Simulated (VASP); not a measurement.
# Co (P6_3/mmc) in VASP: notebook, part 2 of 2

VASP 6.6.1. The steps go on from the part before.

**5. Single point, PBE**

This run uses another cell than the first one, of 7.03 Å³/atom.

INCAR

```
ALGO = Normal
EDIFF = 1E-6
ENCUT = 520
GGA = PE
ISIF = 2
ISMEAR = -1
LASPH = True
LCHARG = False
LREAL = False
LWAVE = False
NBANDS = 16
NELM = 100
PREC = Accurate
SIGMA = 0.05
```

KPOINTS

```
k-points
0
Gamma
  17 17 10
```

POSCAR

```
Co
1.0
    2.1558269873      0.0000000000      0.0000000000
   -1.0779134936      1.8670009371      0.0000000000
    0.0000000000      0.0000000000      3.4913186301
Co
2
Direct
    0.3333333333      0.6666666667      0.2500000000
    0.6666666667      0.3333333333      0.7500000000
```

Potentials or basis: VASP PAW PBE potentials, release 64 (Co).

Launch:

```bash
cat potpaw_PBE.64/Co/POTCAR > POTCAR
mpirun -np 1 vasp_std > vasp.out
```

OUTCAR:

```text
EDIFF = 1E-6
   ENCUT = 520
   GGA = PE
   ISIF = 2
   ISMEAR = -1
   LASPH = True
   LREAL = False
   NELM = 100
   PREC = Accurate

 ion  position               nearest neighbor table
   1  0.333  0.667  0.250-   2 2.14   2 2.14   2 2.14   2 2.14   2 2.14   2 2.14   2 3.04   2 3.04
                             2 3.04   2 3.04   2 3.04   2 3.04
   2  0.667  0.333  0.750-   1 2.14   1 2.14   1 2.14   1 2.14   1 2.14   1 2.14   1 3.04   1 3.04
                             1 3.04   1 3.04   1 3.04   1 3.04

  LATTYP: Found a hexagonal cell.
 ALAT       =     2.1558269873
 C/A-ratio  =     1.6194799725

  Lattice vectors:

 A1 = (   2.1558269873,   0.0000000000,   0.0000000000)
 A2 = (  -1.0779134936,   1.8670009371,   0.0000000000)
 A3 = (   0.0000000000,   0.0000000000,   3.4913186301)

Analysis of symmetry for initial positions (statically):
=====================================================================
 Subroutine PRICEL returns:
 Original cell was already a primitive cell.

 Routine SETGRP: Setting up the symmetry group for a
 hexagonal supercell.

 Subroutine GETGRP returns: Found 24 space group operations
 (whereof 12 operations were pure point group operations)
 out of a pool of 24 trial point group operations.

The static configuration has the point symmetry D_3d.
 The point group associated with its full space group is D_6h.

Analysis of symmetry for dynamics (positions and initial velocities):
=====================================================================
 Subroutine PRICEL returns:
 Original cell was already a primitive cell.

 Routine SETGRP: Setting up the symmetry group for a
 hexagonal supercell.

 Subroutine GETGRP returns: Found 24 space group operations
 (whereof 12 operations were pure point group operations)
 out of a pool of 24 trial point group operations.

The dynamic configuration has the point symmetry D_3d.
 The point group associated with its full space group is D_6h.

[... 108 lines left out ...]
   PSTRESS=    0.0 pullay stress
   NELECT =      18.0000    total number of electrons
   NUPDOWN=      -1.0000    fix difference up-down
   EMIN   =  10.00;   EMAX   =-10.00  energy-range for DOS
   EFERMI =   0.00;   METHOD = LEGACY
   ISMEAR =    -1;   SIGMA  =   0.05  broadening in eV -4-tet -1-fermi 0-gaus
   EFERMI_NEDOS =   21; number of points for ismear=-14 and -15
   IALGO  =     38    algorithm
   IMIX   =      4    mixing-type and parameters
     AMIX     =   0.40;   BMIX     =  1.00
     AMIX_MAG =   1.60;   BMIX_MAG =  1.00
  volume/ion in A,a.u.               =       7.03        47.41
  Fermi-wavevector in a.u.,A,eV,Ry     =   1.777937  3.359814 43.008830  3.161060
  Thomas-Fermi vector in A             =   2.843231
   LORBIT       =      0    0 simple, 1 ext, 2 COOP (PROOUT), +10 PAW based schemes
   GGA     = PE    functional components
   LHFCALC =     F    Hartree Fock is set to
   AEXX    =    0.0000 exact exchange contribution
   IVDW    =     0    specifies the selected vdW correction
   LEPSILON=     F    determine dielectric tensor
   LRPA    =     F    only Hartree local field effects (RPA)
 non-spin polarized calculation
  energy-cutoff  :      520.00
  volume of cell :       14.05
 maximum number of plane-waves:       386
   NGX =  9   NGY =  9   NGZ = 13

 number of electron      17.9999999 magnetization

 Free energy of the ion-electron system (eV)
  ---------------------------------------------------
  ext. energy  EPLUGINS =         0.00000000
  ---------------------------------------------------
  free energy    TOTEN  =       -10.29102825 eV

  energy without entropy =      -10.26550446  energy(sigma->0) =      -10.27826635

 E-fermi :  18.4444     XC(G=0): -16.1929

 val. band max:       18.4403350609   @ k =   0.4706   0.0588   0.2000
 cond. band min:      18.4448131140   @ k =   0.0588  -0.0000   0.4000
 fundamental gap:      0.0044780531
 Fermi energy:        18.4444240038

 k-point     1 :       0.0000    0.0000    0.0000
  band No.  band energies     occupation
      1       6.4620      2.00000
      2      10.5169      2.00000
      3      14.9754      2.00000
      4      15.0299      2.00000
      5      15.0299      2.00000
      6      15.6977      2.00000
[... 433 lines left out ...]
      3      12.5326      2.00000
      4      12.8163      2.00000
      5      14.7070      2.00000
      6      15.1716      2.00000
[... 8 lines left out ...]
     15      36.8648      0.00000
     16      42.3334      0.00000

 [... further k-points ...]
[... 5 lines left out ...]
  --------------------------------------------------------------------------------------
  -------------------------------------------------------------------------------------
  Total       20.7610879     20.7610879     20.7416643      0.0000000      0.0000000      0.0000000
  in kB     2367.0790605   2367.0790604   2364.8644749      0.0000001      0.0000000      0.0000000
  external PRESSURE =    2366.3408653 kB  Pullay stress =       0.0000000 kB

 VOLUME and BASIS-vectors are now :
 -----------------------------------------------------------------------------
  energy-cutoff  :      520.00
  volume of cell :       14.05
      direct lattice vectors                 reciprocal lattice vectors
     2.155826987  0.000000000  0.000000000     0.463859116  0.267809185  0.000000000
    -1.077913494  1.867000937  0.000000000     0.000000000  0.535618371  0.000000000
     0.000000000  0.000000000  3.491318630     0.000000000  0.000000000  0.286424731

 POSITION                                       TOTAL-FORCE (eV/Angst)
 -----------------------------------------------------------------------------------
     -0.00000      1.24467      0.87283        -0.000000      0.000000      0.000000
      1.07791      0.62233      2.61849         0.000000     -0.000000      0.000000
 -----------------------------------------------------------------------------------
    total drift:                               -0.000000      0.000000     -0.000000

  FREE ENERGIE OF THE ION-ELECTRON SYSTEM (eV)
  ---------------------------------------------------
  free  energy   TOTEN  =       -10.2910282453 eV

  energy  without entropy=      -10.2655044563  energy(sigma->0) =      -10.27826635
```

stdout:

```text
POSCAR found type information on POSCAR Co
 POSCAR found :  1 types and       2 ions
 scaLAPACK will be used
 LDA part: xc-table for (Slater+PW92), standard interpolation
 POSCAR, INCAR and KPOINTS ok, starting setup
 FFT: planning ... GRIDC
 FFT: planning ... GRID_SOFT
 FFT: planning ... GRID
 WAVECAR not read
 entering main loop
```

Wall time 26 s (1 thread of Intel Xeon Platinum 8488C (Sapphire Rapids), shared host); peak memory 0.15 GiB.

What came out:

```
Free energy            : -10.2910 eV
Pressure               : 236.6 GPa
Band gap on the k mesh : zero (bands 9 and 10 overlap by 2.66 eV)
```

Levels at points of the mesh, in eV from the Fermi level:
| k point | band 5 | band 6 | band 7 | band 8 | band 9 | band 10 | band 11 | band 12 | band 13 | band 14 |
| --- | --- | --- | --- | --- | --- | --- | --- | --- | --- | --- |
| (0.00, 0.00, 0.00) | -3.41 | -2.75 | -2.75 | -2.03 | -2.03 | -0.42 | 0.14 | 0.14 | 11.29 | 25.02 |
| (0.00, 0.00, 0.50) | -3.53 | -3.53 | -3.53 | -3.53 | -0.44 | -0.44 | -0.44 | -0.44 | 20.45 | 20.45 |

Caveat: the cell stands under pressure; the run has no spin polarisation.

**6. Single point, PBE (7.03 Å³/atom)**

This run uses another cell than the first one, of 7.03 Å³/atom.

INCAR

```
SYSTEM = Co
  ALGO = Normal
  EDIFF = 1E-7
  ENCUT = 520
  GGA = PE
  ISIF = 2
  ISMEAR = -1
  LASPH = .TRUE.
  LCHARG = .TRUE.
  LELF = .TRUE.
  LREAL = .FALSE.
  LVHAR = .TRUE.
  LWAVE = .FALSE.
  NBANDS = 16
  NELM = 80
  PREC = Accurate
  SIGMA = 0.05
```

KPOINTS

```
k-points
0
G
  17 17 10
  0 0 0
```

POSCAR

```
Co
1.0
    2.1558269873      0.0000000000      0.0000000000
   -1.0779134936      1.8670009372      0.0000000000
    0.0000000000      0.0000000000      3.4913186300
Co
2
Direct
    0.3333333333      0.6666666667      0.2500000000
    0.6666666667      0.3333333333      0.7500000000
```

Potentials or basis: VASP PAW PBE potentials, release 64 (Co).

Launch:

```bash
cat potpaw_PBE.64/Co/POTCAR > POTCAR
mpirun -np 1 vasp_std > vasp.out
```

Wall time 36 s (1 thread of Intel Xeon Platinum 8488C (Sapphire Rapids), shared host); peak memory 0.15 GiB.

Results (log left out):

* Free energy: -10.2910 eV
* Pressure: 236.7 GPa
* Band gap on the k mesh: zero (bands 9 and 10 overlap by 2.66 eV)

Stress tensor (GPa, compression positive):
```
236.81   0.00   0.00
  0.00 236.81   0.00
  0.00   0.00 236.58
```

Levels at points of the mesh, in eV from the Fermi level:
| k point | band 5 | band 6 | band 7 | band 8 | band 9 | band 10 | band 11 | band 12 | band 13 | band 14 |
| --- | --- | --- | --- | --- | --- | --- | --- | --- | --- | --- |
| (0.00, 0.00, 0.00) | -3.41 | -2.75 | -2.75 | -2.03 | -2.03 | -0.42 | 0.14 | 0.14 | 11.29 | 25.02 |
| (0.00, 0.00, 0.50) | -3.53 | -3.53 | -3.53 | -3.53 | -0.44 | -0.44 | -0.44 | -0.44 | 20.45 | 20.45 |

Caveat: the cell stands under pressure; the run has no spin polarisation. Spin polarisation is off, so any magnetic state and its effect on volume and gap are missing.
